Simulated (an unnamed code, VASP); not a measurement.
# As: VASP beside the unnamed code

```xyz
1
Lattice="-1.6887 1.6887 1.6887 1.6887 -1.6887 1.6887 1.6887 1.6887 -1.6887" Properties=species:S:1:pos:R:3 pbc="T T T"
As    0.0000    0.0000    0.0000
```

Alike in both runs: task single point; functional LDA; k mesh 15 × 15 × 15; occupations fermi-dirac, width 0.1 eV; no spin polarisation.

```csv
,VASP,unnamed code
version,VASP 6.6.1,unnamed code
potentials or method,"VASP PAW LDA potentials, release 64 (As), cutoff 520 eV","plane waves (420 eV) with PAW, scalar-relativistic"
valence electrons in the cell,5,15
```

|  | VASP | unnamed code | unnamed code less VASP |
| --- | --- | --- | --- |
| pressure (GPa) | -6.1 | -6.2 | -0.16 |

LDA's correlation is that of Perdew and Zunger in VASP and of Perdew and Wang (1992) in the unnamed code. VASP's potentials hold 5 valence electrons a cell and the unnamed code's 15, so a difference there can come from the potentials and not from the codes.

Time and hardware:

|  | VASP | unnamed code |
| --- | --- | --- |
| wall time | not given | 1.2 s |
| run on | 1 core | 2 threads |
| processor | AMD EPYC 7R43 (Zen 3) | Arm Neoverse V1 |
| launch command | `mpirun -np 1 vasp_std > vasp.out` | not recorded |

Each time is that of a single run on a shared host, so it is rough. A time includes anything else that the run computed. The unnamed code was a development build. These times show the scale of the cost.
